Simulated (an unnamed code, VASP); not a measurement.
## Two plane-wave programs on PtSe2

File INCAR:

```
PREC = Accurate
ENCUT = 600
EDIFF = 1E-6
ISMEAR = 0
SIGMA = 0.1
LREAL = False
LASPH = True
NELM = 80
ALGO = Normal
ISIF = 3
LWAVE = False
LCHARG = False
GGA = PE
IBRION = 2
NSW = 100
EDIFFG = -0.01
```

Contents of KPOINTS:

```
regular mesh
0
Gamma
  10 10 12
```

The input POSCAR:

```
PtSe2
1.0
    2.7130915752     -3.6940126989      0.0000000000
    2.7130915752      3.6940126989      0.0000000000
    0.0000000000      0.0000000000      3.7094250778
Pt Se
1 2
Direct
    0.0000000000      0.0000000000      0.5939835134
    0.0000000000      0.5000000000      0.3350210083
    0.5000000000      0.0000000000      0.3350210083
```

Input for the unnamed code:

```yaml
crystal:
  lattice:
    - [2.7130915752, -3.6940126989, 0.0]
    - [2.7130915752, 3.6940126989, 0.0]
    - [0.0, 0.0, 3.7094250778]
  atoms:
    - { symbol: Pt, position: [0.0, 0.0, 0.5939835134] }
    - { symbol: Se, position: [0.0, 0.5, 0.3350210083] }
    - { symbol: Se, position: [0.5, 0.0, 0.3350210083] }
basis:
  ecutwfc: 420
kpoints:
  mp_grid: { grid: [10, 10, 12] }
hamiltonian:
  xc: pbe
scf:
  occupations: { method: gaussian, width: 0.1 }
output:
  forces: true
  stress: true
  eigenvalues: true
relax:
  adjacent_minimum: "off"
  f_tol: 0.01
  max_steps: 80
  cell: { stress_tol: 0.05 }
```

Alike in both runs: task relaxation of cell and atoms; functional PBE; k mesh 10 × 10 × 12; occupations gaussian, width 0.1 eV; no spin polarisation.

```csv
,VASP,unnamed code
version,VASP 6.6.1,unnamed code
potentials or method,"VASP PAW PBE potentials, release 64 (Pt, Se)","scalar-relativistic, plane waves, PAW"
plane-wave cutoff (eV),600,420
valence electrons in the cell,22,50
```

|  | VASP | unnamed code | unnamed code less VASP |
| --- | --- | --- | --- |
| gap on the k mesh at the Fermi level, each at its own relaxed structure (eV) | none | none | - |
| relaxed volume (Å³/atom) | 26.75 | 26.72 | -0.028 |
| relaxed length of the cell vector where the two differ most in proportion (Å) | 3.956 | 3.950 | -0.0062 |

A gap of «none» marks a metal or a gap that the smearing closes. VASP's potentials hold 22 valence electrons a cell and the unnamed code's 50, so a difference there can come from the potentials and not from the codes.

Spin-orbit coupling is off throughout.

Time and hardware:

|  | unnamed code | VASP |
| --- | --- | --- |
| wall time | 8.2 min | not given |
| run on | 1 thread | 1 core |
| processor | Arm Neoverse V1 | Intel Xeon 8259CL |
| launch command | `dft run input.yaml --threads 1 --pin off --max-ram 2560MiB --backend cpu --events-out ev --progress --plain --runs-dir out` | `mpirun -np 1 vasp_std > vasp.out` |

Each time is that of a single run on a host shared with other jobs, which can slow it. The unnamed code's time covers its whole relaxation, of 9 steps. The unnamed code was a development build.
